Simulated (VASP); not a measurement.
Write the native input for VASP 6.6.1 that does the following.

```
Task                   : single point
Functional             : r2SCAN
Potentials or basis    : VASP PAW PBE potentials, release 64 (Ga_d, N)
Cutoff                 : 520 eV
k mesh                 : 12 × 12 × 6
Occupations            : gaussian, width 0.05 eV
Spin                   : no spin polarisation
Dipole correction      : no
Further INCAR settings : ALGO = Normal; EDIFF = 1e-06; NBANDS = 26
```

Crystal: GaN.

```
CELL_PARAMETERS angstrom
3.18000 0.00000 0.00000
-1.59000 2.75396 0.00000
0.00000 0.00000 5.16600
ATOMIC_POSITIONS crystal
Ga 0.29124 0.63586 0.00000
Ga 0.70876 0.36414 0.50000
N 0.36739 0.69159 0.37500
N 0.63261 0.30841 0.87500
```

This cell differs from its parent crystal: atoms displaced along a vibrational mode.

These files were run (other wordings do the same):

POSCAR

```
GaN
1.0
    3.1799996605      0.0000000000      0.0000000000
   -1.5899998303      2.7539604900      0.0000000000
    0.0000000000      0.0000000000      5.1660000000
Ga N
2 2
Direct
    0.2912444582      0.6358554716      0.0000000000
    0.7087555418      0.3641445284      0.5000000000
    0.3673854495      0.6915945458      0.3750000000
    0.6326145505      0.3084054542      0.8750000000
```

INCAR.step1

```
SYSTEM = GaN
PREC = Accurate
ENCUT = 520
ISMEAR = 0
SIGMA = 0.05
LREAL = .False.
LASPH = .True.
NELM = 80
NBANDS = 26
GGA = PE
ALGO = Normal
EDIFF = 1E-4
LWAVE = .True.
LCHARG = .False.
```

INCAR.step2

```
SYSTEM = GaN
PREC = Accurate
ENCUT = 520
EDIFF = 1E-6
ISMEAR = 0
SIGMA = 0.05
LREAL = .False.
LASPH = .True.
NELM = 80
ALGO = Normal
ISIF = 2
LWAVE = .False.
LCHARG = .False.
METAGGA = R2SCAN
LMIXTAU = .True.
NBANDS = 26
ISTART = 1
```

KPOINTS

```
Automatic mesh
0
Gamma
  12 12 6
  0 0 0
```

Potentials or basis: VASP PAW PBE potentials, release 64 (Ga_d, N).

The run is started by

```bash
$ cat potpaw_PBE.64/Ga_d/POTCAR potpaw_PBE.64/N/POTCAR > POTCAR
$ cp INCAR.step1 INCAR
$ mpirun -np 1 vasp_std > vasp.out
$ cp INCAR.step2 INCAR
$ mpirun -np 1 vasp_std > vasp.out
```

It gave:

- Pressure: 1.8 GPa
- Largest force: 0.645 eV/Å
- Band gap on the k mesh: 2.23 eV

Caveat: the cell differs from its parent crystal (atoms displaced along a vibrational mode); the PAW data sets were made with another functional, which shifts forces and pressure a little.

It took 14 min on 1 thread of AMD EPYC 9R14 (Zen 4), with other jobs on the host, peak memory 0.36 GiB.
